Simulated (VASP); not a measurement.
Here is a VASP 6.6.1 calculation.

Contents of INCAR:

```
SYSTEM = NdH2
ALGO = Normal ; EDIFF = 1E-7
ENCUT = 520 ; GGA = PS
ISIF = 2 ; ISMEAR = -1
ISPIN = 2 ; LASPH = .TRUE.
LCHARG = .FALSE. ; LMAXMIX = 6
LORBIT = 11 ; LREAL = .FALSE.
LWAVE = .FALSE. ; MAGMOM = 3 0 0
NBANDS = 19 ; NELM = 150
PREC = Accurate ; SIGMA = 0.05
```

The input KPOINTS:

```
k-points
0
G
  8 8 8
  0 0 0
```

POSCAR

```
NdH2
1.0
    0.0000000000      2.7709909694      2.7709909694
    2.7709909694      0.0000000000      2.7709909694
    2.7709909694      2.7709909694      0.0000000000
Nd H
1 2
Direct
    0.0000000000      0.0000000000      0.0000000000
    0.7500000000      0.7500000000      0.7500000000
    0.2500000000      0.2500000000      0.2500000000
```

Potentials or basis: VASP PAW PBE potentials, release 64 (Nd, H).

Launch:

```bash
$ cat potpaw_PBE.64/Nd/POTCAR potpaw_PBE.64/H/POTCAR > POTCAR
$ mpirun -np 1 vasp_std > vasp.out
```

Q: Predict the pressure.

A: -3.3 GPa.

Q: Predict the net moment.

A: 3.79 μB per cell.

Caveat: the magnetic or orbital state may not be the lowest; the cell stands under tension; the PAW data sets were made with another functional, which shifts forces and pressure a little. The state reached can hang on the start; a lower one may exist.

Cost: the PBEsol single point behind this (3 atoms in its input) took 99 s (wall time) on one MPI rank of Intel Xeon Platinum 8259CL (Skylake/Cascade Lake). The host was shared, so the time is rough.
